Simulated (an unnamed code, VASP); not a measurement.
## Al3GaN4: VASP beside the unnamed code

```
CELL_PARAMETERS angstrom
-5.03808 0.00000 -0.00006
0.00000 -3.12495 0.00000
-1.51801 0.00000 10.82077
ATOMIC_POSITIONS crystal
Al 0.28730 0.50000 0.70828
Al 0.43730 0.50000 0.20828
Al 0.98670 0.50000 0.04210
Al 0.83670 0.50000 0.54210
Al 0.76185 0.00000 0.79047
Al 0.91185 0.00000 0.29047
Ga 0.21318 0.00000 0.95775
Ga 0.36318 0.00000 0.45775
N 0.60195 0.00000 0.95781
N 0.75195 0.00000 0.45781
N 0.66486 0.50000 0.70822
N 0.81486 0.50000 0.20822
N 0.36109 0.50000 0.04499
N 0.21109 0.50000 0.54499
N 0.14031 0.00000 0.78758
N 0.29031 0.00000 0.28758
```

Alike in both runs: task single point; functional r2SCAN; k mesh 5 × 7 × 2; occupations gaussian, width 0.05 eV; no spin polarisation.

```csv
,VASP,unnamed code
version,VASP 6.6.1,unnamed code
potentials or method,"VASP PAW PBE potentials, release 64 (Al, Ga_d, N)","scalar-relativistic, plane waves, PAW"
plane-wave cutoff (eV),520,500
valence electrons in the cell,84,84
```

|  | VASP | unnamed code | unnamed code less VASP |
| --- | --- | --- | --- |
| gap on the k mesh at the Fermi level (eV) | 0.08 | 0.08 | +0.002 |
| least direct gap on the mesh (eV) | 0.29 | 0.29 | +0.004 |
| pressure (GPa) | 9.7 | 9.7 | +0.01 |
| traceless stress, the component that is largest in VASP (GPa) | 7.22 | 7.29 | +0.073 |
| rms of the force components (eV/Å) | 1.688 | 1.689 | +0.0008 |

VASP's potentials were made for PBE, not for r2SCAN. Atom by atom the forces differ by 0.031 eV/Å (rms over components). The functional is the same, so the differences come from potentials, cutoffs and numerics.

How long it took:

- unnamed code: 36 s of wall time on 2 threads of an Arm Neoverse V1, started by `dft run input.yaml --threads 2 --pin off --max-ram 5120MiB --backend cpu --events-out ev --progress --plain --runs-dir out`.

Each time is that of a single run on a host shared with other jobs, which can slow it. A time includes anything else that the run computed. The unnamed code was a development build.
